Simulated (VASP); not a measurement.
Write the native input for VASP 6.6.1 that does the following.

```
Task                   : single point
Functional             : PBE
Potentials or basis    : VASP PAW PBE potentials, release 64 (Ni)
Cutoff                 : 520 eV
k mesh                 : 13 × 13 × 13
Occupations            : fermi-dirac, width 0.05 eV
Spin                   : no spin polarisation
Dipole correction      : no
Further INCAR settings : ALGO = Normal; EDIFF = 1e-06; NBANDS = 11
```

The structure of Ni lies in POSCAR:

```
Ni
1.0
    0.0000000000      1.7375729330      1.7375729330
    1.7375729330      0.0000000000      1.7375729330
    1.7375729330      1.7375729330      0.0000000000
Ni
1
Direct
    0.0000000000      0.0000000000      0.0000000000
```

These files were run (other wordings do the same):

INCAR

```
ALGO = Normal
EDIFF = 1E-6
ENCUT = 520
GGA = PE
ISIF = 2
ISMEAR = -1
LASPH = T
LCHARG = F
LREAL = F
LWAVE = F
NBANDS = 11
NELM = 100
PREC = Accurate
SIGMA = 0.05
```

KPOINTS

```
k-points
0
Gamma
  13 13 13
```

Potentials or basis: VASP PAW PBE potentials, release 64 (Ni).

Command:

```sh
$ cat potpaw_PBE.64/Ni/POTCAR > POTCAR
$ mpirun -np 1 vasp_std > vasp.out
```

Results of the run:

```yaml
Pressure: 6.9 GPa
Band_gap_on_the_k_mesh: zero (band 5 reaches 9.88 eV, above the bottom of band 6 at 8.88 eV)
```

Caveat: the run has no spin polarisation.

It took 9.1 s on 1 thread of Intel Xeon 8259CL (shared host), peak memory 0.12 GiB.
